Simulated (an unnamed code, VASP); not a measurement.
## One calculation of SiC, two programs

```xyz
8
Lattice="-3.0760 0.0000 0.0000 -1.5380 -2.6639 0.0000 -0.9228 0.0000 10.0960" Properties=species:S:1:pos:R:3 pbc="T T T"
Si   -1.5380   -0.8880    6.6003
Si   -1.5380   -0.8880    1.5523
Si   -3.0760   -1.7759    9.1243
Si   -3.0760   -1.7759    4.0763
C    -1.5380   -0.8880    8.5437
C    -1.5380   -0.8880    3.4957
C    -3.0760   -1.7759    0.9717
C    -3.0760   -1.7759    6.0197
```

Alike in both runs: task single point; functional r2SCAN; k mesh 8 × 8 × 3; occupations gaussian, width 0.05 eV; no spin polarisation.

```csv
,VASP,unnamed code
version,VASP 6.6.1,unnamed code
potentials or method,"VASP PAW PBE potentials, release 64 (Si, C)","scalar-relativistic, plane waves, PAW"
plane-wave cutoff (eV),520,500
valence electrons in the cell,32,32
```

|  | VASP | unnamed code | unnamed code less VASP |
| --- | --- | --- | --- |
| gap on the k mesh at the Fermi level (eV) | 1.48 | 1.48 | -0.003 |
| least direct gap on the mesh (eV) | 2.84 | 2.83 | -0.005 |
| pressure (GPa) | -0.6 | -0.4 | +0.16 |
| traceless stress, the component that is largest in VASP (GPa) | 10.72 | 10.66 | -0.057 |
| rms of the force components (eV/Å) | 0.727 | 0.727 | 0.0000 |

VASP's potentials were made for PBE, not for r2SCAN. Atom by atom the forces differ by 0.005 eV/Å (rms over components).

Time and hardware:

|  | VASP | unnamed code |
| --- | --- | --- |
| wall time | not given | 42 s |
| run on | 1 core | 2 threads |
| processor | Intel Xeon 8259CL | Intel Xeon at 2.5 GHz (Skylake/Cascade Lake) |
| launch command | `mpirun -np 1 vasp_std > vasp.out` | `dft run input.yaml --threads 2 --pin off --max-ram 5120MiB --backend cpu --events-out ev --progress --plain --runs-dir out` |

Each time is that of a single run on a host shared with other jobs, which can slow it. A run may also have computed things that aren't shown. The unnamed code was a development build.
